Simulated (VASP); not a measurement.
# H3OF in VASP: notebook, part 2 of 2

VASP 6.6.1.

**3. Single point, PBE+D3(BJ)**

INCAR reads:

```
ALGO = Normal ; EDIFF = 1E-6
ENCUT = 520 ; GGA = PE
ISIF = 2 ; ISMEAR = -1
IVDW = 12 ; LASPH = T
LCHARG = T ; LELF = T
LREAL = Auto ; LVHAR = T
LWAVE = F ; NBANDS = 58
NELM = 60 ; PREC = Accurate
SIGMA = 0.05
```

KPOINTS reads:

```
k-points
0
Gamma
  1 1 1
```

POSCAR reads:

```
H3OF
1.0
    6.3496040000      0.0000000000      0.0000000000
    0.0000000000      6.3496040000      0.0000000000
    0.0000000000      0.0000000000      6.3496040000
F H O
5 15 5
Direct
    0.2548347897      0.0405852081      0.9286563383
    0.5357814440     -0.0713430318      0.7046581173
    0.9153799198      0.1677112462      1.1599778506
    0.9012530545      0.2702373250      0.7968213451
    0.5108350064      0.2870257736      0.2604099405
    0.3708105261      0.0107093293      0.8260200164
    0.4560914350     -0.0804459617      0.5633107198
    0.9112379292      0.1921537154      1.0025192122
    0.8964181073      0.1505920684      0.6621515294
    0.6524658861      0.2886794200      0.2173993843
    0.1398827391      0.5252453539      0.6769083552
    0.1534583889      0.7232104553      0.8242561268
   -0.0108038234      0.6347639947      0.1478517400
    0.1232045337      0.4148132702      0.1375676341
    0.6450481006      0.7499522805      1.1060532279
    0.7840646440      0.7439519063      0.9098520160
    0.9504057261      1.0537665026      0.3840711956
    0.9928650669      0.8905752233      0.5939897984
    0.3678339626      0.9743914739      0.2287859211
    0.3179725854      0.7449125961      0.2852146370
    0.0826665726      0.6683251428      0.6979490375
    0.1236612551      0.5629327435      0.1644039534
    0.7915454255      0.7657327922      1.0571682896
    0.9226244660      1.0185674571      0.5303637833
    0.4024975416      0.8643216175      0.3253746218
```

Potentials or basis: VASP PAW PBE potentials, release 64 (F, H, O).

Launch:

```console
$ cat potpaw_PBE.64/F/POTCAR potpaw_PBE.64/H/POTCAR potpaw_PBE.64/O/POTCAR > POTCAR
$ mpirun -np 1 vasp_gam > vasp.out
```

OUTCAR:

```text
EDIFF = 1E-6
   ENCUT = 520
   GGA = PE
   ISIF = 2
   ISMEAR = -1
   IVDW = 12
   LASPH = T
   LREAL = Auto
   NELM = 60
   PREC = Accurate
 IVDW          = 12

 ion  position               nearest neighbor table
   1  0.255  0.041  0.929-   6 1.00
   2  0.536  0.929  0.705-   7 1.03
   3  0.915  0.168  0.160-   8 1.01
   4  0.901  0.270  0.797-   9 1.14
   5  0.511  0.287  0.260-  10 0.94
   6  0.371  0.011  0.826-   1 1.00
   7  0.456  0.920  0.563-   2 1.03
   8  0.911  0.192  0.003-   3 1.01
   9  0.896  0.151  0.662-   4 1.14  24 1.20
  10  0.652  0.289  0.217-   5 0.94
  11  0.140  0.525  0.677-  21 0.99
  12  0.153  0.723  0.824-  21 0.98
  13  0.989  0.635  0.148-  22 0.97
  14  0.123  0.415  0.138-  22 0.96
  15  0.645  0.750  0.106-  23 0.99
  16  0.784  0.744  0.910-  23 0.95
  17  0.950  0.054  0.384-  24 0.97
  18  0.993  0.891  0.594-  24 1.01
  19  0.368  0.974  0.229-  25 0.96
  20  0.318  0.745  0.285-  25 0.96
  21  0.083  0.668  0.698-  12 0.98  11 0.99
  22  0.124  0.563  0.164-  14 0.96  13 0.97
  23  0.792  0.766  0.057-  16 0.95  15 0.99
[... 212 lines left out ...]
 fundamental gap:      4.7865629581
 Fermi energy:        -2.2689619784

 k-point     1 :       0.0000    0.0000    0.0000
  band No.  band energies     occupation
      1     -26.9474      2.00000
      2     -26.5350      2.00000
      3     -26.2885      2.00000
      4     -25.6909      2.00000
      5     -24.9357      2.00000
      6     -22.8284      2.00000
[... 44 lines left out ...]
     51       7.5954      0.00000
     52       7.6652      0.00000
 [bands above 52 left out]

------------------------ aborting loop because EDIFF is reached ----------------------------------------

 Edisp (eV)   -0.82627

 E8    (eV) :    -0.1698

  FORCE on cell =-STRESS in cart. coord.  units (eV):
  Direction    XX          YY          ZZ          XY          YZ          ZX
  --------------------------------------------------------------------------------------
  -------------------------------------------------------------------------------------
  Total       1.91780     2.02808     0.95556     0.63931    -0.24286    -0.97919
  in kB      12.00254    12.69275     5.98039     4.00111    -1.51995    -6.12826
  external pressure =       10.23 kB  Pullay stress =        0.00 kB

 VOLUME and BASIS-vectors are now :
 -----------------------------------------------------------------------------
  energy-cutoff  :      520.00
  volume of cell :      256.00
      direct lattice vectors                 reciprocal lattice vectors
     6.349604000  0.000000000  0.000000000     0.157490136  0.000000000  0.000000000
     0.000000000  6.349604000  0.000000000     0.000000000  0.157490136  0.000000000
     0.000000000  0.000000000  6.349604000     0.000000000  0.000000000  0.157490136

 POSITION                                       TOTAL-FORCE (eV/Angst)
 -----------------------------------------------------------------------------------
      1.61810      0.25770      5.89660         0.300143     -0.136667     -0.244481
      3.40200      5.89660      4.47430        -0.941638      0.068625     -1.058163
      5.81230      1.06490      1.01580        -0.267612      0.520916      0.000138
      5.72260      1.71590      5.05950        -0.337239     -0.024031      0.421321
      3.24360      1.82250      1.65350        -0.430353      0.231089      0.140224
      2.35450      0.06800      5.24490        -0.221146      0.074787      0.723468
[... 17 lines left out ...]
      5.85830      0.11790      3.36760        -0.163267     -0.531464      1.284382
      2.55570      5.48810      2.06600         1.017272      0.137945      1.454891
 -----------------------------------------------------------------------------------
    total drift:                               -0.000622     -0.005019     -0.002007

  FREE ENERGIE OF THE ION-ELECTRON SYSTEM (eV)
  ---------------------------------------------------
  free  energy   TOTEN  =      -114.9850416383 eV

  energy  without entropy=     -114.9850416382  energy(sigma->0) =     -114.98504164
```

Wall time 26 s (1 thread of Intel Xeon Platinum 8488C (Sapphire Rapids), shared host); peak memory 0.3 GiB.

What came out:

| Item | Value |
| --- | --- |
| Free energy | -114.9850 eV |
| Pressure | 1.0 GPa |
| Largest force | 2.295 eV/Å |
| Band gap on the k mesh | 4.79 eV |
| Dispersion energy per atom | -0.033 eV |

Forces in eV/Å, atoms in the order of the input:
```
F    0.300 -0.137 -0.244
F   -0.942  0.069 -1.058
F   -0.268  0.521  0.000
F   -0.337 -0.024  0.421
F   -0.430  0.231  0.140
H   -0.221  0.075  0.723
H    0.894 -0.448 -0.222
H    0.071  0.065 -0.608
H    0.396  0.009 -0.103
H    0.611 -0.268 -0.101
H   -0.544  0.642  0.038
H   -0.144 -0.355 -0.083
H   -0.916 -0.296 -0.344
H   -0.399 -0.482 -0.078
H    0.473  0.231  0.217
H    0.078 -0.334 -1.529
H    0.204 -0.144 -0.361
H   -0.098  0.123 -0.982
H   -0.199  0.962 -0.642
H   -1.016 -1.178 -0.230
O    0.600  0.163  0.292
O    2.011  0.862  0.693
O   -0.979  0.106  1.318
O   -0.163 -0.531  1.284
O    1.017  0.138  1.455
```

Stress tensor (GPa, compression positive):
```
 1.20  0.40 -0.61
 0.40  1.27 -0.15
-0.61 -0.15  0.60
```

Levels at points of the mesh, in eV from the valence-band top:
| k point | band 38 | band 39 | band 40 | band 41 | band 42 | band 43 |
| --- | --- | --- | --- | --- | --- | --- |
| (0.00, 0.00, 0.00) | -0.83 | -0.55 | 0.00 | 4.79 | 8.02 | 8.23 |

Caveat: the k points lie up to 0.99 Å⁻¹ apart.

**4. Single point, PBE+D3(BJ)**

INCAR reads:

```
SYSTEM = H3OF
ALGO = Normal ; EDIFF = 1E-6
ENCUT = 520 ; GGA = PE
ISIF = 2 ; ISMEAR = -1
IVDW = 12 ; LASPH = .TRUE.
LCHARG = .FALSE. ; LREAL = Auto
LWAVE = .FALSE. ; NBANDS = 58
NELM = 100 ; PREC = Accurate
SIGMA = 0.05
```

KPOINTS reads:

```
k-points
0
G
  1 1 1
  0 0 0
```

POSCAR reads:

```
H3OF
1.0
    6.3496040000      0.0000000000      0.0000000000
    0.0000000000      6.3496040000      0.0000000000
    0.0000000000      0.0000000000      6.3496040000
F H O
5 15 5
Direct
    0.2788520355      0.0611061729      0.9226087170
    0.5061575494     -0.0728864351      0.6602458988
    0.9137735204      0.2165961846      1.1721833362
    0.8787319650      0.2443459466      0.8144759894
    0.5318599396      0.3251541356      0.2619375948
    0.3732358742      0.0102526079      0.7973725606
    0.4887233913     -0.0617203845      0.5054173457
    0.9108442038      0.2104225712      0.9942509801
    0.9309084472      0.1229368005      0.6830662196
    0.6783415155      0.2945380531      0.2352745148
   -0.0087722006      0.5409943675      0.6228892384
    0.0763512181      0.6673014569      0.8163816200
   -0.0224580934      0.6500720360      0.1756172511
    0.1318507422      0.4573671051      0.1968941685
    0.6319291723      0.8031052015      1.1321020964
    0.7002011464      0.7487711045      0.8890633180
    0.9995426486      1.0863512118      0.4298378293
    1.0200321154      0.8722906184      0.5707127563
    0.3813308672      0.9678713822      0.1763259567
    0.3522896861      0.7312582013      0.2610084030
    0.0888244369      0.6576158135      0.6596159383
    0.1296143823      0.6073922090      0.1932718954
    0.7551022079      0.7696700456      1.0354661488
    0.9358693865      0.9968968144      0.5436402018
    0.4299480724      0.8696132861      0.2790725217
```

Launch:

```console
$ cat potpaw_PBE.64/F/POTCAR potpaw_PBE.64/H/POTCAR potpaw_PBE.64/O/POTCAR > POTCAR
$ mpirun -np 1 vasp_gam > vasp.out
```

Wall time 23 s (1 thread of Intel Xeon Platinum 8488C (Sapphire Rapids), shared host); peak memory 0.3 GiB.

Results (log left out):

| Property | Result |
| --- | --- |
| Free energy | -115.0878 eV |
| Pressure | -0.2 GPa |
| Largest force | 3.735 eV/Å |
| Band gap on the k mesh | 4.81 eV |
| Dispersion energy per atom | -0.033 eV |

Forces in eV/Å, atoms in the order of the input:
```
F    0.671 -0.423 -0.999
F    0.512 -0.025  0.170
F    0.033  0.034 -0.088
F    0.147  0.316 -0.427
F    0.090  0.083  0.203
H   -0.917  0.576  1.382
H   -0.448 -0.511 -0.939
H   -0.107  0.147  0.708
H   -0.540 -0.892  0.091
H    0.083 -0.136 -0.207
H    0.628  0.617  0.253
H    0.236 -0.113 -0.955
H    0.805 -0.096 -0.281
H   -0.114 -1.094 -0.080
H    0.631 -0.163 -0.681
H    0.237  0.182  1.422
H   -0.597 -0.947 -0.038
H    0.960 -1.744  0.560
H   -0.763  0.892 -1.079
H   -0.484  0.945  0.002
O   -0.556 -0.803  1.240
O   -0.647  0.914 -0.165
O   -0.457 -0.192 -0.718
O   -0.341  3.589 -0.977
O    0.935 -1.155  1.604
```

Stress tensor (GPa, compression positive):
```
-0.38 -1.13  0.25
-1.13  1.30 -0.93
 0.25 -0.93 -1.57
```

Levels at points of the mesh, in eV from the valence-band top:
| k point | band 38 | band 39 | band 40 | band 41 | band 42 | band 43 |
| --- | --- | --- | --- | --- | --- | --- |
| (0.00, 0.00, 0.00) | -0.90 | -0.31 | 0.00 | 4.81 | 7.92 | 8.08 |

Caveat: the k points lie up to 0.99 Å⁻¹ apart.

**5. Single point, PBE+D3(BJ)**

INCAR reads:

```
SYSTEM = H3OF
  ALGO = Normal
  EDIFF = 1E-6
  ENCUT = 910
  GGA = PE
  GGA_COMPAT = .FALSE.
  ISIF = 2
  ISMEAR = -1
  IVDW = 12
  LASPH = .TRUE.
  LCHARG = .FALSE.
  LREAL = Auto
  LWAVE = .FALSE.
  NBANDS = 58
  NELM = 120
  PREC = Accurate
  SIGMA = 0.05
```

KPOINTS is that of step 4.

POSCAR reads:

```
H3OF
1.0
    6.3496040000      0.0000000000      0.0000000000
    0.0000000000      6.3496040000      0.0000000000
    0.0000000000      0.0000000000      6.3496040000
F H O
5 15 5
Direct
    0.2721902027      0.0921947258      0.9363576059
    0.5314189672     -0.0524757134      0.7182652650
    0.8866379699      0.2084539445      1.1357401186
    0.9564218493      0.2843326922      0.7673706896
    0.5013226022      0.2784110631      0.2916717326
    0.3904180481      0.0486959502      0.8489190822
    0.4959521885     -0.1187475628      0.5773430910
    0.9142459908      0.2328334176      0.9824392198
    0.9528468232      0.1641677182      0.6438039286
    0.6446228773      0.2675599927      0.2441097114
    0.0674687744      0.5393092231      0.7284233788
    0.1577893677      0.7644256240      0.8298312777
    0.0470895508      0.6515996903      0.1267165637
    0.1855706277      0.4596507121      0.1220863537
    0.6477726800      0.7872301958      1.1043050874
    0.8086331053      0.7740482714      0.9032846773
    0.9487835777      1.0529948009      0.3862445595
    1.0185989551      0.9098677650      0.5744452725
    0.4328616399      0.9643908502      0.2849784018
    0.3752674970      0.7394319394      0.2848996567
    0.1052821562      0.6899012915      0.7019492869
    0.1870825330      0.6069984837      0.1653646432
    0.7800328965      0.7293998177      1.0497347551
    0.9153484217      1.0137167609      0.5260328046
    0.4734468480      0.8321936297      0.3575498567
```

Potentials or basis: VASP PAW PBE potentials, release 64 (F_h, H_h, O_h).

Launch:

```console
$ cat potpaw_PBE.64/F_h/POTCAR potpaw_PBE.64/H_h/POTCAR potpaw_PBE.64/O_h/POTCAR > POTCAR
$ mpirun -np 1 vasp_gam > vasp.out
```

Run time: 31 s. Hardware: 1 thread of Intel Xeon 6975P-C (Granite Rapids), shared host; peak memory 0.5 GiB.

The run converged. Its results:

```yaml
Free_energy: -115.5036 eV
Pressure: 0.7 GPa
Largest_force: 1.775 eV/Å
Band_gap_on_the_k_mesh: 5.19 eV
Dispersion_energy_per_atom: -0.033 eV
```

Forces on the atoms (eV/Å):
```
F   -0.197 -0.060  0.557
F    0.492 -0.291 -0.047
F   -0.128  0.118  0.018
F   -0.050  0.850  0.451
F    0.571 -0.115 -0.076
H   -0.144 -0.062 -0.184
H   -0.046  0.057 -0.446
H   -0.026 -0.053 -0.018
H   -0.584 -0.293 -0.011
H   -0.388  0.130 -0.083
H    0.242  0.929  0.144
H   -0.194 -1.223 -0.627
H   -1.081  0.558  0.218
H    0.502  0.081  0.274
H    0.532 -0.065 -0.227
H   -0.753 -0.114  0.778
H    0.304  0.311 -1.721
H    0.126 -1.263  0.008
H    0.478  0.091  0.670
H   -0.944 -1.383  0.174
O    0.179  0.579  0.562
O    0.490 -0.760 -0.271
O    0.576 -0.045 -0.651
O   -0.106  0.484  1.048
O    0.149  1.538 -0.539
```

Stress tensor (GPa, compression positive):
```
 1.26 -0.92 -0.06
-0.92  0.26 -0.06
-0.06 -0.06  0.48
```

Levels at points of the mesh, in eV from the valence-band top:
| k point | band 38 | band 39 | band 40 | band 41 | band 42 | band 43 |
| --- | --- | --- | --- | --- | --- | --- |
| (0.00, 0.00, 0.00) | -0.33 | -0.24 | 0.00 | 5.19 | 8.52 | 8.76 |

Caveat: the k points lie up to 0.99 Å⁻¹ apart; the cutoff is under 1.25 times the usual one of these potentials, so pressure, stress and relaxed cells hold a basis-set (Pulay) error.

**6. Single point, PBE+D3(BJ)**

INCAR reads:

```
ALGO = Normal ; EDIFF = 1E-6
ENCUT = 910 ; GGA = PE
GGA_COMPAT = F ; ISIF = 2
ISMEAR = -1 ; IVDW = 12
LASPH = T ; LCHARG = T
LELF = T ; LREAL = Auto
LVHAR = T ; LWAVE = F
NBANDS = 58 ; NELM = 120
PREC = Accurate ; SIGMA = 0.05
```

KPOINTS reads:

```
k-points
0
Gamma
  1 1 1
```

POSCAR reads:

```
H3OF
1.0
    6.3496040000      0.0000000000      0.0000000000
    0.0000000000      6.3496040000      0.0000000000
    0.0000000000      0.0000000000      6.3496040000
F H O
5 15 5
Direct
    0.2548347897      0.0405852081      0.9286563383
    0.5357814440     -0.0713430318      0.7046581173
    0.9153799198      0.1677112462      1.1599778506
    0.9012530545      0.2702373250      0.7968213451
    0.5108350064      0.2870257736      0.2604099405
    0.3708105261      0.0107093293      0.8260200164
    0.4560914350     -0.0804459617      0.5633107198
    0.9112379292      0.1921537154      1.0025192122
    0.8964181073      0.1505920684      0.6621515294
    0.6524658861      0.2886794200      0.2173993843
    0.1398827391      0.5252453539      0.6769083552
    0.1534583889      0.7232104553      0.8242561268
   -0.0108038234      0.6347639947      0.1478517400
    0.1232045337      0.4148132702      0.1375676341
    0.6450481006      0.7499522805      1.1060532279
    0.7840646440      0.7439519063      0.9098520160
    0.9504057261      1.0537665026      0.3840711956
    0.9928650669      0.8905752233      0.5939897984
    0.3678339626      0.9743914739      0.2287859211
    0.3179725854      0.7449125961      0.2852146370
    0.0826665726      0.6683251428      0.6979490375
    0.1236612551      0.5629327435      0.1644039534
    0.7915454255      0.7657327922      1.0571682896
    0.9226244660      1.0185674571      0.5303637833
    0.4024975416      0.8643216175      0.3253746218
```

Potentials or basis: VASP PAW PBE potentials, release 64 (F_h, H_h, O_h).

Launch:

```console
$ cat potpaw_PBE.64/F_h/POTCAR potpaw_PBE.64/H_h/POTCAR potpaw_PBE.64/O_h/POTCAR > POTCAR
$ mpirun -np 1 vasp_gam > vasp.out
```

It took 85 s on 1 thread of AMD EPYC 7R43 (Zen 3), shared host; peak memory 0.47 GiB.

It converged, with:

- Free energy: -115.3892 eV
- Pressure: 0.5 GPa
- Largest force: 2.254 eV/Å
- Band gap on the k mesh: 4.81 eV
- Dispersion energy per atom: -0.033 eV

Forces on the atoms (eV/Å):
```
F    0.405 -0.156 -0.352
F   -0.985  0.044 -1.202
F   -0.258  0.541 -0.146
F   -0.342 -0.059  0.345
F   -0.148  0.235  0.064
H   -0.358  0.106  0.831
H    0.954 -0.427 -0.052
H    0.069  0.043 -0.471
H    0.409  0.076 -0.020
H    0.324 -0.269 -0.020
H   -0.550  0.716  0.073
H   -0.168 -0.405 -0.159
H   -0.852 -0.374 -0.340
H   -0.436 -0.379 -0.071
H    0.545  0.228  0.158
H    0.055 -0.326 -1.385
H    0.219 -0.172 -0.289
H   -0.096  0.171 -1.012
H   -0.195  0.857 -0.584
H   -0.967 -1.073 -0.221
O    0.638  0.124  0.330
O    1.987  0.816  0.685
O   -1.038  0.113  1.235
O   -0.188 -0.566  1.238
O    0.978  0.136  1.366
```

Stress tensor (GPa, compression positive):
```
 0.67  0.41 -0.55
 0.41  0.80 -0.18
-0.55 -0.18 -0.03
```

Levels at points of the mesh, in eV from the valence-band top:
```csv
k point,band 37,band 38,band 39,band 40,band 41,band 42,band 43,band 44
"(0.00, 0.00, 0.00)",-1.15,-0.82,-0.55,0.00,4.81,8.05,8.26,8.59
```

Caveat: the k points lie up to 0.99 Å⁻¹ apart; the cutoff is under 1.25 times the usual one of these potentials, so pressure, stress and relaxed cells hold a basis-set (Pulay) error.
